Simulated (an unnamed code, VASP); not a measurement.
One calculation of CdIn2O4, two programs

```
Cd In O
1.0
     0.00000    4.60036    4.60036
     4.60036    0.00000    4.60036
     4.60036    4.60036    0.00000
Cd In O
2 4 8
Direct
  0.25000 0.25000 0.25000
  0.00000 0.00000 0.00000
  0.12500 0.62500 0.62500
  0.62500 0.62500 0.62500
  0.62500 0.12500 0.62500
  0.62500 0.62500 0.12500
  0.86188 0.86188 0.86188
  0.83563 0.38812 0.38812
  0.38812 0.38812 0.83563
  0.38812 0.83563 0.38812
  0.86188 0.86188 0.41437
  0.86188 0.41437 0.86188
  0.38812 0.38812 0.38812
  0.41437 0.86188 0.86188
```

Alike in both runs: task single point; functional PBE; k mesh 6 × 6 × 6; occupations fermi-dirac, width 0.02 eV; non-collinear spin, spin-orbit coupling.

```csv
,VASP,unnamed code
version,VASP 6.6.1,unnamed code
potentials or method,"VASP PAW PBE potentials, release 64 (Cd, In_d, O)","plane waves, PAW"
plane-wave cutoff (eV),600,420
valence electrons in the cell,124,140
```

VASP gave:

```
pressure (GPa)                     : 6.0
rms of the force components (eV/Å) : 0.070
```

Which values does the unnamed code return?

Pressure (GPa): 5.4; rms of the force components (eV/Å): 0.085.

Atom by atom the forces differ by 0.016 eV/Å (rms over components). VASP's potentials hold 124 valence electrons a cell and the unnamed code's 140, so a difference there can come from the potentials and not from the codes.

Time and hardware:

|  | VASP | unnamed code |
| --- | --- | --- |
| wall time | not given | 7.1 s |
| run on | 4 cores (one MPI rank each) | 2 threads |
| processor | Intel Xeon 6975P-C (Granite Rapids) | AMD EPYC 7R13 (Zen 3) |
| GPUs | none | 1 NVIDIA H100 GPU |
| launch command | `mpirun -np 4 vasp_ncl > vasp.out` | not recorded |

Each run was timed once on a shared host, so it is rough. A time includes anything else that the run computed. The unnamed code was a development build. These times show the scale of the cost.
